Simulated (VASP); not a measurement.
# Cu (Fm-3m) in VASP: single point with PBEsol+D4

Aim: the single point of Cu with PBEsol+D4.

Program: VASP 6.6.1. These are calculated values, not measurements. Logs are shortened: lines on timing, memory, paths and dates and some standing lists are left out, and cuts for length are marked.

**1. The cell of the first run**

Symmetry: Fm-3m, No. 225, cubic system. The conventional cell has a = 3.570 Å, b = 3.570 Å, c = 3.570 Å, α = 90.00°, β = 90.00°, γ = 90.00°. Within 3.3 Å of Cu (site symmetry m-3m) lie 12 Cu at 2.52 Å.

**2. Single point, PBEsol+D4**

Input file INCAR:

```
ALGO     = Normal         # electronic algorithm
EDIFF    = 1E-6           # SCF threshold, eV
ENCUT    = 600            # plane-wave cutoff, eV
GGA      = PS             # functional
GGA_COMPAT= False        
ISIF     = 2              # what is computed and relaxed
ISMEAR   = 0              # smearing method
IVDW     = 13             # dispersion correction
LASPH    = True           # aspherical terms in the spheres
LCHARG   = False          # write CHGCAR
LREAL    = False          # projectors in reciprocal space
LWAVE    = False          # write WAVECAR
NBANDS   = 12             # bands
NELM     = 120            # most SCF steps
PREC     = Accurate       # precision mode
SIGMA    = 0.1            # smearing width, eV
```

Input file KPOINTS:

```
k-points
0
Gamma
  8 8 8
```

Input file POSCAR:

```
Cu
1.0
    0.0000000000      1.7850000000      1.7850000000
    1.7850000000      0.0000000000      1.7850000000
    1.7850000000      1.7850000000      0.0000000000
Cu
1
Direct
    0.0000000000      0.0000000000      0.0000000000
```

Potentials or basis: VASP PAW PBE potentials, release 64 (Cu).

Command:

```sh
$ cat potpaw_PBE.64/Cu/POTCAR > POTCAR
$ mpirun -np 1 vasp_std > vasp.out
```

OUTCAR:

```text
EDIFF = 1E-6
   ENCUT = 600
   GGA = PS
   ISIF = 2
   ISMEAR = 0
   IVDW = 13
   LASPH = True
   LREAL = False
   NELM = 120
   PREC = Accurate

 ion  position               nearest neighbor table
   1  0.000  0.000  0.000-

  LATTYP: Found a face centered cubic cell.
 ALAT       =     3.5700000000

  Lattice vectors:

 A1 = (   0.0000000000,   1.7850000000,   1.7850000000)
 A2 = (   1.7850000000,   0.0000000000,   1.7850000000)
 A3 = (   1.7850000000,   1.7850000000,   0.0000000000)

Analysis of symmetry for initial positions (statically):
=====================================================================
 Subroutine PRICEL returns:
 Original cell was already a primitive cell.

 Routine SETGRP: Setting up the symmetry group for a
 face centered cubic supercell.

 Subroutine GETGRP returns: Found 48 space group operations
 (whereof 48 operations were pure point group operations)
 out of a pool of 48 trial point group operations.

The static configuration has the point symmetry O_h .

Analysis of symmetry for dynamics (positions and initial velocities):
=====================================================================
 Subroutine PRICEL returns:
 Original cell was already a primitive cell.

 Routine SETGRP: Setting up the symmetry group for a
 face centered cubic supercell.

 Subroutine GETGRP returns: Found 48 space group operations
 (whereof 48 operations were pure point group operations)
 out of a pool of 48 trial point group operations.

The dynamic configuration has the point symmetry O_h .

 Subroutine INISYM returns: Found 48 space group operations
 (whereof 48 operations are pure point group operations),
 and found     1 'primitive' translations

----------------------------------------------------------------------------------------

                                     Primitive cell

  volume of cell :      11.3748

  direct lattice vectors                    reciprocal lattice vectors
     0.000000000  1.785000000  1.785000000    -0.280112045  0.280112045  0.280112045
     1.785000000  0.000000000  1.785000000     0.280112045 -0.280112045  0.280112045
     1.785000000  1.785000000  0.000000000     0.280112045  0.280112045 -0.280112045

  length of vectors
     2.524371209  2.524371209  2.524371209     0.485168293  0.485168293  0.485168293

  position of ions in fractional coordinates (direct lattice)
     0.000000000  0.000000000  0.000000000

  ion indices of the primitive-cell ions
   primitive index   ion index
                 1           1

----------------------------------------------------------------------------------------

 KPOINTS: k-points

Automatic generation of k-mesh.
 Grid dimensions read from file:
 generate k-points for:    8    8    8

 Generating k-lattice:

  Cartesian coordinates                     Fractional coordinates (reciprocal lattice)
    -0.035014006  0.035014006  0.035014006     0.125000000  0.000000000  0.000000000
     0.035014006 -0.035014006  0.035014006     0.000000000  0.125000000  0.000000000
     0.035014006  0.035014006 -0.035014006     0.000000000  0.000000000  0.125000000

  Length of vectors
     0.060646037  0.060646037  0.060646037

  Shift w.r.t. Gamma in fractional coordinates (k-lattice)
     0.000000000  0.000000000  0.000000000

 Subroutine IBZKPT returns following result:
 ===========================================

 Found     29 irreducible k-points:

 Following reciprocal coordinates:
            Coordinates               Weight
  0.000000  0.000000  0.000000      1.000000
  0.125000  0.000000  0.000000      8.000000
  0.250000  0.000000  0.000000      8.000000
  0.375000  0.000000  0.000000      8.000000
  0.500000  0.000000  0.000000      4.000000
  0.125000  0.125000  0.000000      6.000000
[... 16 lines left out ...]
  0.500000  0.250000  0.125000     48.000000
 -0.375000  0.250000  0.125000     24.000000
 [... further k-points ...]
   k-points           NKPTS =     29   k-points in BZ     NKDIM =     29   number of bands    NBANDS=     12
   number of dos      NEDOS =    301   number of ions     NIONS =      1
   total plane-waves  NPLWV =   8000
   dimension x,y,z NGX =    20 NGY =   20 NGZ =   20
   dimension x,y,z NGXF=    40 NGYF=   40 NGZF=   40
   ions per type =               1
   NGX,Y,Z   is equivalent  to a cutoff of  13.17, 13.17, 13.17 a.u.
   NGXF,Y,Z  is equivalent  to a cutoff of  26.34, 26.34, 26.34 a.u.
 SYSTEM =  unknown system
   PREC   = accura    normal or accurate (medium, high low for compatibility)
   ISTART =      0    job   : 0-new  1-cont  2-samecut
   ICHARG =      2    charge: 1-file 2-atom 10-const
   ISPIN  =      1    spin polarized calculation?
   LNONCOLLINEAR =      F non collinear calculations
   LSORBIT =      F    spin-orbit coupling
   LASPH  =      T    aspherical Exc in radial PAW
   ENCUT  =  600.0 eV  44.10 Ry    6.64 a.u.   5.04  5.04  5.04*2*pi/ulx,y,z
   NELM   =    120;   NELMIN=  2; NELMDL= -5     # of ELM steps
   EDIFF  = 0.1E-05   stopping-criterion for ELM
   LREAL  =      F    real-space projection
   EDIFFG = 0.1E-04   stopping-criterion for IOM
   NSW    =      0    number of steps for IOM
   IBRION =     -1    ionic relax: 0-MD 1-quasi-New 2-CG
   NFREE  =      0    steps in history (QN), initial steepest desc. (CG)
   ISIF   =      2    stress and relaxation
   ISYM   =      2    0-nonsym 1-usesym 2-fastsym
   POTIM  = 0.5000    time-step for ionic-motion
   TEBEG  =    0.0;   TEEND  =   0.0 temperature during run
   PSTRESS=    0.0 pullay stress
   NELECT =      11.0000    total number of electrons
   NUPDOWN=      -1.0000    fix difference up-down
   EMIN   =  10.00;   EMAX   =-10.00  energy-range for DOS
   EFERMI =   0.00;   METHOD = LEGACY
   ISMEAR =     0;   SIGMA  =   0.10  broadening in eV -4-tet -1-fermi 0-gaus
   EFERMI_NEDOS =   21; number of points for ismear=-14 and -15
   IALGO  =     38    algorithm
   IMIX   =      4    mixing-type and parameters
     AMIX     =   0.40;   BMIX     =  1.00
     AMIX_MAG =   1.60;   BMIX_MAG =  1.00
  volume/ion in A,a.u.               =      11.37        76.76
  Fermi-wavevector in a.u.,A,eV,Ry     =   1.618915  3.059307 35.659337  2.620887
  Thomas-Fermi vector in A             =   2.713101
   LORBIT       =      0    0 simple, 1 ext, 2 COOP (PROOUT), +10 PAW based schemes
   GGA     = PS    functional components
   LHFCALC =     F    Hartree Fock is set to
   AEXX    =    0.0000 exact exchange contribution
   IVDW    =    13    specifies the selected vdW correction
   LEPSILON=     F    determine dielectric tensor
   LRPA    =     F    only Hartree local field effects (RPA)
 non-spin polarized calculation
 Gauss-broadening in eV      SIGMA  =   0.10
  energy-cutoff  :      600.00
  volume of cell :       11.37
 maximum number of plane-waves:       392
   NGX =  9   NGY =  9   NGZ =  9

 number of electron      11.0000013 magnetization

 Free energy of the ion-electron system (eV)
  ---------------------------------------------------
  ext. energy  EPLUGINS =         0.00000000
  ---------------------------------------------------
  free energy    TOTEN  =        -4.27580038 eV

  energy without entropy =       -4.27245942  energy(sigma->0) =       -4.27412990

 E-fermi :   7.8142     XC(G=0): -13.1275

 val. band max:        7.7414486865   @ k =   0.5000   0.2500   0.1250
 cond. band min:       7.9725972536   @ k =   0.5000   0.1250   0.0000
 fundamental gap:      0.2311485671
 Fermi energy:         7.8141541743

 k-point     1 :       0.0000    0.0000    0.0000
  band No.  band energies     occupation
      1      -1.8053      2.00000
      2       4.7417      2.00000
      3       4.7417      2.00000
      4       4.7417      2.00000
      5       5.6244      2.00000
      6       5.6244      2.00000
      7      30.7564      0.00000
      8      33.6658      0.00000
      9      33.6658      0.00000
     10      33.6658      0.00000
     11      36.1806      0.00000
     12      36.1806      0.00000

 k-point     2 :       0.1250    0.0000    0.0000
  band No.  band energies     occupation
      1      -1.2269      2.00000
      2       4.6234      2.00000
      3       4.8409      2.00000
      4       4.8409      2.00000
      5       5.5929      2.00000
      6       5.5929      2.00000
      7      27.0646      0.00000
      8      31.4673      0.00000
      9      32.4510      0.00000
     10      32.4510      0.00000
     11      38.0636      0.00000
     12      38.0759      0.00000

 k-point     3 :       0.2500    0.0000    0.0000
  band No.  band energies     occupation
      1       0.3706      2.00000
      2       4.4649      2.00000
      3       4.9086      2.00000
      4       4.9086      2.00000
      5       5.7095      2.00000
      6       5.7096      2.00000
      7      20.6094      0.00000
      8      30.6777      0.00000
      9      31.2273      0.00000
     10      31.2273      0.00000
     11      36.9491      0.00000
     12      36.9491      0.00000
[... 286 lines left out ...]
 k-point    23 :       0.5000    0.2500    0.1250
  band No.  band energies     occupation
      1       3.0476      2.00000
      2       4.1098      2.00000
      3       4.4480      2.00000
      4       5.3251      2.00000
      5       5.9776      2.00000
      6       7.7414      1.69615
      7      16.0741      0.00000
      8      21.6362      0.00000
      9      24.6237      0.00000
     10      32.2475      0.00000
     11      35.8537      0.00000
     12      39.7993      0.00000

 k-point    24 :      -0.3750    0.2500    0.1250
  band No.  band energies     occupation
      1       3.3731      2.00000
      2       4.1028      2.00000
      3       4.6566      2.00000
      4       5.2175      2.00000
      5       6.1658      2.00000
      6       9.9952      0.00000
      7      12.2956      0.00000
      8      22.3279      0.00000
      9      22.8301      0.00000
     10      31.9346      0.00000
     11      35.7447      0.00000
     12      43.2829      0.00000

 [... further k-points ...]

------------------------ aborting loop because EDIFF is reached ----------------------------------------

  DFT-D4 for vdW energy calculation

  Edisp (eV):   -0.33529

  FORCE on cell =-STRESS in cart. coord.  units (eV):
  Direction    XX          YY          ZZ          XY          YZ          ZX
  --------------------------------------------------------------------------------------
  -------------------------------------------------------------------------------------
  Total      -0.24328    -0.24328    -0.24328    -0.00000    -0.00000    -0.00000
  in kB     -34.26622   -34.26622   -34.26622    -0.00000    -0.00000    -0.00000
  external pressure =      -34.27 kB  Pullay stress =        0.00 kB

 VOLUME and BASIS-vectors are now :
 -----------------------------------------------------------------------------
  energy-cutoff  :      600.00
  volume of cell :       11.37
      direct lattice vectors                 reciprocal lattice vectors
     0.000000000  1.785000000  1.785000000    -0.280112045  0.280112045  0.280112045
     1.785000000  0.000000000  1.785000000     0.280112045 -0.280112045  0.280112045
     1.785000000  1.785000000  0.000000000     0.280112045  0.280112045 -0.280112045

 POSITION                                       TOTAL-FORCE (eV/Angst)
 -----------------------------------------------------------------------------------
      0.00000      0.00000      0.00000        -0.000000     -0.000000     -0.000000
 -----------------------------------------------------------------------------------
    total drift:                                0.000000      0.000000      0.000000

  FREE ENERGIE OF THE ION-ELECTRON SYSTEM (eV)
  ---------------------------------------------------
  free  energy   TOTEN  =        -4.6110888083 eV

  energy  without entropy=       -4.6077478478  energy(sigma->0) =       -4.60941833
```

It took 4.2 s on 1 thread of Intel Xeon 8481C, shared host; peak memory 0.12 GiB.

Results:

- Free energy: -4.6111 eV
- Pressure: -3.4 GPa
- Band gap on the k mesh: zero (an odd number of electrons rules out a gap without spin polarisation)
- Dispersion energy per atom: -0.335 eV

Levels at points of the mesh, in eV from the Fermi level:
```tsv
k point	band 3	band 4	band 5	band 6	band 7	band 8	band 9	band 10
(0.00, 0.00, 0.00)	-3.07	-3.07	-2.19	-2.19	22.94	25.85	25.85	25.85
(0.50, 0.00, 0.00)	-3.11	-1.59	-1.59	-1.09	4.00	21.42	22.67	22.67
(0.50, 0.50, 0.00)	-1.60	-1.44	-1.44	1.49	7.43	13.39	13.39	18.00
```

Caveat: the k points lie up to 0.38 Å⁻¹ apart, too coarse for converged energies and pressures of a metal; the PAW data sets were made with another functional, which shifts forces and pressure a little.

The gap in the log of VASP goes by the Fermi energy; the results here count the filled bands.